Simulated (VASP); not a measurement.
# InAs (Pm-3m) in VASP: relaxation of cell and atoms with PBE

Aim: the relaxation of cell and atoms of InAs with PBE.

All numbers are computed with VASP 6.6.1; they aren't measurements. Logs are shortened: lines on timing, memory, paths and dates and some standing lists are left out, and cuts for length are marked.

### 1 The cell of the first run

Symmetry: Pm-3m, No. 221, cubic system. The conventional cell has a = 3.572 Å, b = 3.572 Å, c = 3.572 Å, α = 90.00°, β = 90.00°, γ = 90.00°. In (site symmetry m-3m) has 8 As at 3.09 Å and 6 In at 3.57 Å within 4.1 Å. As (site symmetry m-3m) has 8 In at 3.09 Å and 6 As at 3.57 Å within 4.1 Å.

The cell was generated, and may not be a known phase.

### 2 Relaxation of cell and atoms, PBE

Contents of INCAR:

```
SYSTEM = InAs
PREC = Accurate ; ENCUT = 600
EDIFF = 1E-7 ; ISMEAR = 0
SIGMA = 0.1 ; LREAL = .FALSE.
LASPH = .TRUE. ; NELM = 60
ALGO = Normal ; ISIF = 3
LWAVE = .FALSE. ; LCHARG = .FALSE.
GGA = PE ; IBRION = 2
NSW = 100 ; EDIFFG = -0.01
```

Contents of KPOINTS:

```
regular mesh
0
G
  16 16 16
  0 0 0
```

Contents of POSCAR:

```
InAs
1.0
    3.5720630441      0.0000000000      0.0000000000
    0.0000000000      3.5720630441      0.0000000000
    0.0000000000      0.0000000000      3.5720630441
In As
1 1
Direct
    0.0000000000      0.0000000000      0.0000000000
    0.5000000000      0.5000000000      0.5000000000
```

Potentials or basis: VASP PAW PBE potentials, release 64 (In_d, As).

Command:

```sh
$ cat potpaw_PBE.64/In_d/POTCAR potpaw_PBE.64/As/POTCAR > POTCAR
$ mpirun -np 1 vasp_std > vasp.out
```

OUTCAR:

```text
SYSTEM = InAs
   PREC = Accurate
   ENCUT = 600
   EDIFF = 1E-7
   ISMEAR = 0
   LREAL = .FALSE.
   LASPH = .TRUE.
   NELM = 60
   ISIF = 3
   GGA = PE
   IBRION = 2
   NSW = 100
   EDIFFG = -0.01

 ion  position               nearest neighbor table
   1  0.000  0.000  0.000-   2 3.09   2 3.09   2 3.09   2 3.09   2 3.09   2 3.09   2 3.09   2 3.09

   2  0.500  0.500  0.500-   1 3.09   1 3.09   1 3.09   1 3.09   1 3.09   1 3.09   1 3.09   1 3.09

  LATTYP: Found a simple cubic cell.
 ALAT       =     3.5720630441

  Lattice vectors:

 A1 = (   3.5720630441,   0.0000000000,   0.0000000000)
 A2 = (   0.0000000000,   3.5720630441,   0.0000000000)
 A3 = (   0.0000000000,   0.0000000000,   3.5720630441)

Analysis of symmetry for initial positions (statically):
=====================================================================
 Subroutine PRICEL returns:
 Original cell was already a primitive cell.

 Routine SETGRP: Setting up the symmetry group for a
 simple cubic supercell.

 Subroutine GETGRP returns: Found 48 space group operations
 (whereof 48 operations were pure point group operations)
 out of a pool of 48 trial point group operations.

The static configuration has the point symmetry O_h .

Analysis of symmetry for dynamics (positions and initial velocities):
=====================================================================
 Subroutine PRICEL returns:
 Original cell was already a primitive cell.

 Routine SETGRP: Setting up the symmetry group for a
 simple cubic supercell.

 Subroutine GETGRP returns: Found 48 space group operations
 (whereof 48 operations were pure point group operations)
 out of a pool of 48 trial point group operations.

The dynamic configuration has the point symmetry O_h .

 Subroutine INISYM returns: Found 48 space group operations
 (whereof 48 operations are pure point group operations),
 and found     1 'primitive' translations

----------------------------------------------------------------------------------------

                                     Primitive cell

  volume of cell :      45.5782

  direct lattice vectors                    reciprocal lattice vectors
     3.572063044  0.000000000  0.000000000     0.279950266  0.000000000  0.000000000
     0.000000000  3.572063044  0.000000000     0.000000000  0.279950266  0.000000000
     0.000000000  0.000000000  3.572063044     0.000000000  0.000000000  0.279950266

  length of vectors
     3.572063044  3.572063044  3.572063044     0.279950266  0.279950266  0.279950266

  position of ions in fractional coordinates (direct lattice)
     0.000000000  0.000000000  0.000000000
     0.500000000  0.500000000  0.500000000

  ion indices of the primitive-cell ions
   primitive index   ion index
                 1           1
                 2           2

----------------------------------------------------------------------------------------

 KPOINTS: regular mesh

Automatic generation of k-mesh.
 Grid dimensions read from file:
 generate k-points for:   16   16   16

 Generating k-lattice:

  Cartesian coordinates                     Fractional coordinates (reciprocal lattice)
     0.017496892  0.000000000  0.000000000     0.062500000  0.000000000  0.000000000
     0.000000000  0.017496892  0.000000000     0.000000000  0.062500000  0.000000000
     0.000000000  0.000000000  0.017496892     0.000000000  0.000000000  0.062500000

  Length of vectors
     0.017496892  0.017496892  0.017496892

  Shift w.r.t. Gamma in fractional coordinates (k-lattice)
     0.000000000  0.000000000  0.000000000

[... 60 lines left out ...]
   PSTRESS=    0.0 pullay stress
   NELECT =      18.0000    total number of electrons
   NUPDOWN=      -1.0000    fix difference up-down
   EMIN   =  10.00;   EMAX   =-10.00  energy-range for DOS
   EFERMI =   0.00;   METHOD = LEGACY
   ISMEAR =     0;   SIGMA  =   0.10  broadening in eV -4-tet -1-fermi 0-gaus
   EFERMI_NEDOS =   21; number of points for ismear=-14 and -15
   IALGO  =     38    algorithm
   IMIX   =      4    mixing-type and parameters
     AMIX     =   0.40;   BMIX     =  1.00
     AMIX_MAG =   1.60;   BMIX_MAG =  1.00
  volume/ion in A,a.u.               =      22.79       153.79
  Fermi-wavevector in a.u.,A,eV,Ry     =   1.201102  2.269754 19.628390  1.442646
  Thomas-Fermi vector in A             =   2.336920
   LORBIT       =      0    0 simple, 1 ext, 2 COOP (PROOUT), +10 PAW based schemes
   GGA     = PE    functional components
   LHFCALC =     F    Hartree Fock is set to
   AEXX    =    0.0000 exact exchange contribution
   IVDW    =     0    specifies the selected vdW correction
   LEPSILON=     F    determine dielectric tensor
   LRPA    =     F    only Hartree local field effects (RPA)
 conjugate gradient relaxation of ions
 non-spin polarized calculation
 Gauss-broadening in eV      SIGMA  =   0.10
  energy-cutoff  :      600.00
  volume of cell :       45.58
 maximum number of plane-waves:      1568
 NGX is ok and might be reduce to    30

--------------------------------------- Ionic step        1  -------------------------------------------

 number of electron      18.0000006 magnetization

 Free energy of the ion-electron system (eV)
  ---------------------------------------------------
  ext. energy  EPLUGINS =         0.00000000
  ---------------------------------------------------
  free energy    TOTEN  =        -6.86495545 eV

  energy without entropy =       -6.85826705  energy(sigma->0) =       -6.86161125

------------------------ aborting loop because EDIFF is reached ----------------------------------------

  FORCE on cell =-STRESS in cart. coord.  units (eV):
  Direction    XX          YY          ZZ          XY          YZ          ZX
  --------------------------------------------------------------------------------------
  -------------------------------------------------------------------------------------
  Total        0.0989665      0.0989665      0.0989665      0.0000000      0.0000000     -0.0000000
  in kB        3.4788967      3.4788967      3.4788967      0.0000000      0.0000000     -0.0000000
  external PRESSURE =       3.4788967 kB  Pullay stress =       0.0000000 kB

 VOLUME and BASIS-vectors are now :
 -----------------------------------------------------------------------------
  energy-cutoff  :      600.00
  volume of cell :       45.58
      direct lattice vectors                 reciprocal lattice vectors
     3.572063044  0.000000000  0.000000000     0.279950266  0.000000000  0.000000000
     0.000000000  3.572063044  0.000000000     0.000000000  0.279950266  0.000000000
     0.000000000  0.000000000  3.572063044     0.000000000  0.000000000  0.279950266

 POSITION                                       TOTAL-FORCE (eV/Angst)
 -----------------------------------------------------------------------------------
      0.00000      0.00000      0.00000         0.000000      0.000000      0.000000
      1.78603      1.78603      1.78603         0.000000      0.000000      0.000000
 -----------------------------------------------------------------------------------
    total drift:                                0.000000     -0.000000     -0.000000

  FREE ENERGIE OF THE ION-ELECTRON SYSTEM (eV)
  ---------------------------------------------------
  free  energy   TOTEN  =        -6.8649554474 eV

  energy  without entropy=       -6.8582670455  energy(sigma->0) =       -6.86161125

--------------------------------------- Ionic step        2  -------------------------------------------

 number of electron      18.0000005 magnetization

 Free energy of the ion-electron system (eV)
  ---------------------------------------------------
  ext. energy  EPLUGINS =         0.00000000
  ---------------------------------------------------
  free energy    TOTEN  =        -6.86525915 eV

  energy without entropy =       -6.85861806  energy(sigma->0) =       -6.86193860

 E-fermi :   6.6028     XC(G=0): -10.4045

 val. band max:        6.5958859181   @ k =   0.1875   0.1875   0.0000
 cond. band min:       6.6103695020   @ k =   0.2500   0.2500   0.0625
 fundamental gap:      0.0144835838
 Fermi energy:         6.6028155919

 k-point     1 :       0.0000    0.0000    0.0000
  band No.  band energies     occupation
      1      -7.8388      2.00000
      2      -7.8388      2.00000
      3      -7.6460      2.00000
      4      -7.6460      2.00000
      5      -7.6460      2.00000
      6      -5.8538      2.00000
      7       4.1768      2.00000
      8       5.8865      2.00000
      9       5.8865      2.00000
     10       5.8865      2.00000
     11      11.5305      0.00000
     12      11.5305      0.00000
     13      15.8280      0.00000
[... 354 lines left out ...]
  band No.  band energies     occupation
      1      -7.8075      2.00000
      2      -7.7522      2.00000
      3      -7.7162      2.00000
      4      -7.6708      2.00000
      5      -7.6487      2.00000
      6      -4.2443      2.00000
      7      -0.3862      2.00000
      8       5.9459      2.00000
      9       7.5770      0.00000
     10       8.3344      0.00000
     11       9.8925      0.00000
     12      11.7089      0.00000
     13      12.0422      0.00000

 [... further k-points ...]

------------------------ aborting loop because EDIFF is reached ----------------------------------------

  FORCE on cell =-STRESS in cart. coord.  units (eV):
  Direction    XX          YY          ZZ          XY          YZ          ZX
  --------------------------------------------------------------------------------------
  -------------------------------------------------------------------------------------
  Total       -0.0141480     -0.0141480     -0.0141480     -0.0000000     -0.0000000      0.0000000
  in kB       -0.4937905     -0.4937905     -0.4937905     -0.0000000     -0.0000000      0.0000000
  external PRESSURE =      -0.4937905 kB  Pullay stress =       0.0000000 kB

 VOLUME and BASIS-vectors are now :
 -----------------------------------------------------------------------------
  energy-cutoff  :      600.00
  volume of cell :       45.91
      direct lattice vectors                 reciprocal lattice vectors
     3.580590287  0.000000000 -0.000000000     0.279283559 -0.000000000 -0.000000000
     0.000000000  3.580590287 -0.000000000    -0.000000000  0.279283559 -0.000000000
     0.000000000  0.000000000  3.580590287     0.000000000  0.000000000  0.279283559

 POSITION                                       TOTAL-FORCE (eV/Angst)
 -----------------------------------------------------------------------------------
      0.00000      0.00000      0.00000         0.000000      0.000000      0.000000
      1.79030      1.79030      1.79030        -0.000000     -0.000000      0.000000
 -----------------------------------------------------------------------------------
    total drift:                                0.000000     -0.000000     -0.000000

  FREE ENERGIE OF THE ION-ELECTRON SYSTEM (eV)
  ---------------------------------------------------
  free  energy   TOTEN  =        -6.8652591514 eV

  energy  without entropy=       -6.8586180570  energy(sigma->0) =       -6.86193860

 reached required accuracy - stopping structural energy minimisation
```

Wall time 92 s (1 thread of Intel Xeon Platinum 8488C (Sapphire Rapids), shared host); peak memory 0.27 GiB.

Results:

| Property | Result |
| --- | --- |
| Free energy | -6.8653 eV |
| Relaxed volume | 22.95 Å³/atom |
| Relaxed cell | a = 3.581 Å, b = 3.581 Å, c = 3.581 Å, α = 90.00°, β = 90.00°, γ = 90.00° |
| Space group after relaxing (to 0.1 Å) | Pm-3m (No. 221) |
| Energy gained by relaxing | 0.2 meV/atom |
| Ionic steps | 2 |
| Pressure after relaxing | 0.0 GPa |

Step by step:
```csv
step,energy change (eV),largest force (eV/Å),pressure (GPa),volume (Å³)
1,0.0000,0.0000,0.35,45.58
2,-0.0003,0.0000,-0.05,45.91
```

Final structure:
```xyz
2
Lattice="3.5806 0.0000 0.0000 0.0000 3.5806 0.0000 0.0000 0.0000 3.5806" Properties=species:S:1:pos:R:3 pbc="T T T"
In    0.0000    0.0000    0.0000
As    1.7903    1.7903    1.7903
```

Caveat: the highest band is partly filled, so the run has too few bands; spin-orbit coupling is left out, which moves the levels of the heavy elements.
